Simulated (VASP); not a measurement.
# Nb2B5 (Fd-3m) in VASP: further runs

Nb2B5 is run at these levels: PBE; tasks: single point.

All numbers are computed with VASP 6.6.1; they aren't measurements. Logs are shortened: lines on timing, memory, paths and dates and some standing lists are left out, and cuts for length are marked.

## 1. The cell of the first run

Symmetry: Fd-3m, No. 227, cubic system. Conventional cell: a = 10.143 Å, b = 10.143 Å, c = 10.143 Å, α = 90.00°, β = 90.00°, γ = 90.00°. Within 3.3 Å of Nb (site symmetry -3m) lie 6 B at 2.53 Å. Within 2.9 Å of B (site symmetry -43m) lie 4 B at 2.20 Å. B (site symmetry 3m) has 1 B at 2.20 Å and 3 Nb at 2.53 Å within 2.9 Å.

The cell was generated, and may not be a known phase.

## 2. Single point, PBE

The input, INCAR:

```
PREC = Accurate
ENCUT = 520
EDIFF = 1E-6
ISMEAR = 0
SIGMA = 0.1
LREAL = F
LASPH = T
NELM = 100
ALGO = Normal
ISIF = 2
LWAVE = F
LCHARG = T
GGA = PE
LELF = T
LVHAR = T
NBANDS = 54
```

The input, KPOINTS:

```
Automatic mesh
0
Gamma
  4 4 4
```

The input, POSCAR:

```
Nb2B5
1.0
    0.0000000000      5.0714618500      5.0714618500
    5.0714618500      0.0000000000      5.0714618500
    5.0714618500      5.0714618500      0.0000000000
Nb B
4 10
Direct
    0.1250000000      0.1250000000      0.1250000000
    0.6250000000      0.1250000000      0.1250000000
    0.1250000000      0.1250000000      0.6250000000
    0.1250000000      0.6250000000      0.1250000000
    0.7500000000      0.7500000000      0.7500000000
    0.5000000000      0.5000000000      0.5000000000
    0.8755000200      0.8755000200      0.8755000200
    0.8765000700      0.3744999800      0.3744999800
    0.8755000200      0.8755000200      0.3734999300
    0.3744999800      0.8765000700      0.3744999800
    0.3734999300      0.8755000200      0.8755000200
    0.3744999800      0.3744999800      0.3744999800
    0.8755000200      0.3734999300      0.8755000200
    0.3744999800      0.3744999800      0.8765000700
```

Potentials or basis: VASP PAW PBE potentials, release 64 (Nb_sv, B).

On the command line:

```console
$ cat potpaw_PBE.64/Nb_sv/POTCAR potpaw_PBE.64/B/POTCAR > POTCAR
$ mpirun -np 1 vasp_std > vasp.out
```

OUTCAR:

```text
PREC = Accurate
   ENCUT = 520
   EDIFF = 1E-6
   ISMEAR = 0
   LREAL = F
   LASPH = T
   NELM = 100
   ISIF = 2
   GGA = PE

 ion  position               nearest neighbor table
   1  0.125  0.125  0.125-   8 2.53   9 2.53  10 2.53  11 2.53  13 2.53  14 2.53
   2  0.625  0.125  0.125-   9 2.53  10 2.53  13 2.53  14 2.53   7 2.53  12 2.53
   3  0.125  0.125  0.625-   8 2.53  10 2.53  11 2.53  13 2.53  12 2.53   7 2.53
   4  0.125  0.625  0.125-   8 2.53   9 2.53  11 2.53  14 2.53  12 2.53   7 2.53
   5  0.750  0.750  0.750-
   6  0.500  0.500  0.500-
   7  0.876  0.876  0.876-   2 2.53   3 2.53   4 2.53
   8  0.877  0.374  0.374-   3 2.53   4 2.53   1 2.53
   9  0.876  0.876  0.373-   2 2.53   4 2.53   1 2.53
  10  0.374  0.877  0.374-   2 2.53   3 2.53   1 2.53
  11  0.373  0.876  0.876-   3 2.53   4 2.53   1 2.53
  12  0.374  0.374  0.374-   2 2.53   3 2.53   4 2.53
  13  0.876  0.373  0.876-   2 2.53   3 2.53   1 2.53
  14  0.374  0.374  0.877-   2 2.53   4 2.53   1 2.53

  LATTYP: Found a face centered cubic cell.
 ALAT       =    10.1429237000

  Lattice vectors:

 A1 = (   0.0000000000,   5.0714618500,   5.0714618500)
 A2 = (   5.0714618500,   0.0000000000,   5.0714618500)
 A3 = (   5.0714618500,   5.0714618500,   0.0000000000)

Analysis of symmetry for initial positions (statically):
=====================================================================
 Subroutine PRICEL returns:
 Original cell was already a primitive cell.

 Routine SETGRP: Setting up the symmetry group for a
 face centered cubic supercell.

 Subroutine GETGRP returns: Found 48 space group operations
 (whereof 24 operations were pure point group operations)
 out of a pool of 48 trial point group operations.

The static configuration has the point symmetry T_d .
 The point group associated with its full space group is O_h .

Analysis of symmetry for dynamics (positions and initial velocities):
=====================================================================
 Subroutine PRICEL returns:
 Original cell was already a primitive cell.

 Routine SETGRP: Setting up the symmetry group for a
 face centered cubic supercell.

 Subroutine GETGRP returns: Found 48 space group operations
 (whereof 24 operations were pure point group operations)
 out of a pool of 48 trial point group operations.

The dynamic configuration has the point symmetry T_d .
 The point group associated with its full space group is O_h .

 Subroutine INISYM returns: Found 48 space group operations
[... 120 lines left out ...]
   EFERMI_NEDOS =   21; number of points for ismear=-14 and -15
   IALGO  =     38    algorithm
   IMIX   =      4    mixing-type and parameters
     AMIX     =   0.40;   BMIX     =  1.00
     AMIX_MAG =   1.60;   BMIX_MAG =  1.00
  volume/ion in A,a.u.               =      18.63       125.75
  Fermi-wavevector in a.u.,A,eV,Ry     =   1.113105  2.103464 16.857668  1.239004
  Thomas-Fermi vector in A             =   2.249687
   LORBIT       =      0    0 simple, 1 ext, 2 COOP (PROOUT), +10 PAW based schemes
   GGA     = PE    functional components
   LHFCALC =     F    Hartree Fock is set to
   AEXX    =    0.0000 exact exchange contribution
   IVDW    =     0    specifies the selected vdW correction
   LEPSILON=     F    determine dielectric tensor
   LRPA    =     F    only Hartree local field effects (RPA)
 non-spin polarized calculation
 Gauss-broadening in eV      SIGMA  =   0.10
  energy-cutoff  :      520.00
  volume of cell :      260.87
 maximum number of plane-waves:      7060
 NGX is ok and might be reduce to    54

 number of electron      82.0000004 magnetization

 Free energy of the ion-electron system (eV)
  ---------------------------------------------------
  ext. energy  EPLUGINS =         0.00000000
  ---------------------------------------------------
  free energy    TOTEN  =       -84.08129712 eV

  energy without entropy =      -84.02791128  energy(sigma->0) =      -84.05460420

 E-fermi :   2.7349     XC(G=0):  -9.4529

 val. band max:        2.7066780087   @ k =  -0.2500   0.5000   0.2500
 cond. band min:       2.7587884350   @ k =   0.0000   0.0000   0.0000
 fundamental gap:      0.0521104262
 Fermi energy:         2.7348876561

 k-point     1 :       0.0000    0.0000    0.0000
  band No.  band energies     occupation
      1     -52.2959      2.00000
      2     -52.2840      2.00000
      3     -52.2840      2.00000
      4     -52.2840      2.00000
      5     -28.4483      2.00000
      6     -28.3320      2.00000
[... 437 lines left out ...]
     52       4.8004      0.00000
     53       5.4228      0.00000
 [bands above 53 left out]

------------------------ aborting loop because EDIFF is reached ----------------------------------------

  FORCE on cell =-STRESS in cart. coord.  units (eV):
  Direction    XX          YY          ZZ          XY          YZ          ZX
  --------------------------------------------------------------------------------------
  -------------------------------------------------------------------------------------
  Total      -44.7757022    -44.7757022    -44.7757022     -0.0000000      0.0000000     -0.0000000
  in kB     -274.9941804   -274.9941804   -274.9941804     -0.0000000      0.0000000     -0.0000000
  external PRESSURE =    -274.9941804 kB  Pullay stress =       0.0000000 kB

 VOLUME and BASIS-vectors are now :
 -----------------------------------------------------------------------------
  energy-cutoff  :      520.00
  volume of cell :      260.87
      direct lattice vectors                 reciprocal lattice vectors
     0.000000000  5.071461850  5.071461850    -0.098590902  0.098590902  0.098590902
     5.071461850  0.000000000  5.071461850     0.098590902 -0.098590902  0.098590902
     5.071461850  5.071461850  0.000000000     0.098590902  0.098590902 -0.098590902

 POSITION                                       TOTAL-FORCE (eV/Angst)
 -----------------------------------------------------------------------------------
      1.26787      1.26787      1.26787         0.000000      0.000000      0.000000
      1.26787      3.80360      3.80360         0.000000      0.000000      0.000000
      3.80360      3.80360      1.26787         0.000000      0.000000      0.000000
      3.80360      1.26787      3.80360         0.000000      0.000000      0.000000
      7.60719      7.60719      7.60719         0.000000      0.000000      0.000000
      5.07146      5.07146      5.07146         0.000000      0.000000      0.000000
      8.88013      8.88013      8.88013        -0.128488     -0.128488     -0.128488
      3.79852      6.34440      6.34440         0.128488     -0.128488     -0.128488
      6.33426      6.33426      8.88013         0.128488      0.128488     -0.128488
      6.34440      3.79852      6.34440        -0.128488      0.128488     -0.128488
      8.88013      6.33426      6.33426        -0.128488      0.128488      0.128488
      3.79852      3.79852      3.79852         0.128488      0.128488      0.128488
      6.33426      8.88013      6.33426         0.128488     -0.128488      0.128488
      6.34440      6.34440      3.79852        -0.128488     -0.128488      0.128488
 -----------------------------------------------------------------------------------
    total drift:                                0.000000      0.000000      0.000000

  FREE ENERGIE OF THE ION-ELECTRON SYSTEM (eV)
  ---------------------------------------------------
  free  energy   TOTEN  =       -84.0812971243 eV

  energy  without entropy=      -84.0279112809  energy(sigma->0) =      -84.05460420
```

OSZICAR:

```text
N       E                     dE             d eps       ncg     rms          rms(c)
DAV:   1     0.648851512626E+03    0.64885E+03   -0.39788E+04   896   0.139E+03
DAV:   2    -0.283623371183E+02   -0.67721E+03   -0.65577E+03  1116   0.472E+02
DAV:   3    -0.865599287285E+02   -0.58198E+02   -0.56228E+02  1392   0.105E+02
DAV:   4    -0.925021788372E+02   -0.59423E+01   -0.58778E+01  1488   0.306E+01
DAV:   5    -0.928190612413E+02   -0.31688E+00   -0.31586E+00  1400   0.649E+00    0.162E+01
DAV:   6    -0.866961401852E+02    0.61229E+01   -0.83584E+01  1384   0.292E+01    0.933E+00
DAV:   7    -0.841407031650E+02    0.25554E+01   -0.23353E+01  1424   0.161E+01    0.390E+00
DAV:   8    -0.840687360122E+02    0.71967E-01   -0.15498E+00  1256   0.415E+00    0.221E+00
DAV:   9    -0.841088464555E+02   -0.40110E-01   -0.76985E-01  1392   0.335E+00    0.129E+00
DAV:  10    -0.840876223339E+02    0.21224E-01   -0.37761E-01  1354   0.243E+00    0.567E-01
DAV:  11    -0.840815319244E+02    0.60904E-02   -0.29756E-02  1328   0.803E-01    0.131E-01
DAV:  12    -0.840812461233E+02    0.28580E-03   -0.48829E-03  1528   0.263E-01    0.531E-02
DAV:  13    -0.840813171444E+02   -0.71021E-04   -0.45497E-04  1248   0.758E-02    0.274E-02
DAV:  14    -0.840812973390E+02    0.19805E-04   -0.17971E-04  1424   0.554E-02    0.128E-02
DAV:  15    -0.840812970777E+02    0.26129E-06   -0.11758E-05  1120   0.140E-02    0.404E-03
DAV:  16    -0.840812971243E+02   -0.46555E-07   -0.45383E-06   920   0.908E-03
   1 F= -.84081297E+02 E0= -.84054604E+02  d E =-.533858E-01
```

stdout:

```text
POSCAR found type information on POSCAR NbB
 POSCAR found :  2 types and      14 ions
 scaLAPACK will be used
 LDA part: xc-table for (Slater+PW92), standard interpolation
 POSCAR, INCAR and KPOINTS ok, starting setup
 FFT: planning ... GRIDC
 FFT: planning ... GRID_SOFT
 FFT: planning ... GRID
 WAVECAR not read
 entering main loop
```

Run time: 98 s. Hardware: 1 thread of Intel Xeon 6975P-C (Granite Rapids), shared host; peak memory 0.42 GiB.

Results:

| Item | Value |
| --- | --- |
| Free energy | -84.0813 eV |
| Pressure | -27.5 GPa |
| Largest force | 0.223 eV/Å |
| Band gap on the k mesh | zero (bands 41 and 42 overlap by 0.44 eV) |

Forces in eV/Å, atoms in the order of the input:
```
Nb   0.000  0.000  0.000
Nb   0.000  0.000  0.000
Nb   0.000  0.000  0.000
Nb   0.000  0.000  0.000
B    0.000  0.000  0.000
B    0.000  0.000  0.000
B   -0.128 -0.128 -0.128
B    0.128 -0.128 -0.128
B    0.128  0.128 -0.128
B   -0.128  0.128 -0.128
B   -0.128  0.128  0.128
B    0.128  0.128  0.128
B    0.128 -0.128  0.128
B   -0.128 -0.128  0.128
```

Levels at points of the mesh, in eV from the Fermi level:
| k point | band 39 | band 40 | band 41 | band 42 | band 43 | band 44 |
| --- | --- | --- | --- | --- | --- | --- |
| (0.00, 0.00, 0.00) | -0.44 | -0.44 | 0.02 | 0.02 | 0.02 | 0.49 |
| (0.50, 0.00, 0.00) | -0.41 | -0.41 | -0.27 | 0.39 | 0.39 | 0.78 |
| (0.50, 0.50, 0.00) | -0.46 | -0.46 | -0.23 | -0.23 | -0.13 | -0.13 |

Caveat: the cell stands under tension.

## 3. Single point, PBE

This run uses another cell than the first one, of 12.11 Å³/atom.

The input, INCAR:

```
SYSTEM = Nb2B5
PREC     = Accurate       ! precision mode
ENCUT    = 520            ! plane-wave cutoff, eV
EDIFF    = 1E-7           ! SCF threshold, eV
ISMEAR   = 0              ! smearing method
SIGMA    = 0.1            ! smearing width, eV
LREAL    = .False.        ! projectors in reciprocal space
LASPH    = .True.         ! aspherical terms in the spheres
NELM     = 80             ! most SCF steps
ALGO     = Normal         ! electronic algorithm
ISIF     = 2              ! what is computed and relaxed
LWAVE    = .False.        ! write WAVECAR
LCHARG   = .False.        ! write CHGCAR
GGA      = PE             ! functional
NBANDS   = 54             ! bands
```

The input, KPOINTS:

```
Automatic mesh
0
Gamma
  4 4 4
  0 0 0
```

The input, POSCAR:

```
Nb2B5
1.0
    0.0000000000      4.3931127996      4.3931127996
    4.3931127996      0.0000000000      4.3931127996
    4.3931127996      4.3931127996      0.0000000000
Nb B
4 10
Direct
    0.1250000000      0.1250000000      0.1250000000
    0.6250000000      0.1250000000      0.1250000000
    0.1250000000      0.1250000000      0.6250000000
    0.1250000000      0.6250000000      0.1250000000
    0.7500000000      0.7500000000      0.7500000000
    0.5000000000      0.5000000000      0.5000000000
    0.8587286198      0.8587286198      0.8587286198
    0.8261858595      0.3912713802      0.3912713802
    0.8587286198      0.8587286198      0.4238141405
    0.3912713802      0.8261858595      0.3912713802
    0.4238141405      0.8587286198      0.8587286198
    0.3912713802      0.3912713802      0.3912713802
    0.8587286198      0.4238141405      0.8587286198
    0.3912713802      0.3912713802      0.8261858595
```

Potentials or basis: VASP PAW PBE potentials, release 64 (Nb_sv, B).

On the command line:

```console
$ cat potpaw_PBE.64/Nb_sv/POTCAR potpaw_PBE.64/B/POTCAR > POTCAR
$ mpirun -np 1 vasp_std > vasp.out
```

Wall time 65 s (1 thread of Intel Xeon 6975P-C (Granite Rapids), shared host); peak memory 0.33 GiB.

Results (log left out):

```yaml
Free_energy: -96.7584 eV
Pressure: -0.3 GPa
Largest_force: 0.019 eV/Å
Band_gap_on_the_k_mesh: zero (bands 41 and 42 overlap by 0.50 eV)
```

Forces on the atoms (eV/Å):
```
Nb   0.000  0.000  0.000
Nb   0.000  0.000  0.000
Nb   0.000  0.000  0.000
Nb   0.000  0.000  0.000
B    0.000  0.000  0.000
B    0.000  0.000  0.000
B    0.011  0.011  0.011
B   -0.011  0.011  0.011
B   -0.011 -0.011  0.011
B    0.011 -0.011  0.011
B    0.011 -0.011 -0.011
B   -0.011 -0.011 -0.011
B   -0.011  0.011 -0.011
B    0.011  0.011 -0.011
```

Levels at points of the mesh, in eV from the Fermi level:
```
           k point  band 39  band 40  band 41  band 42  band 43  band 44
(0.00, 0.00, 0.00)    -0.70    -0.70    -0.26    -0.26    -0.26     0.29
(0.50, 0.00, 0.00)    -0.71    -0.63    -0.38     0.10     0.52     0.52
(0.50, 0.50, 0.00)    -0.44    -0.44    -0.07    -0.07     0.04     0.04
```

The gap in the log of VASP goes by the Fermi energy; the results here count the filled bands.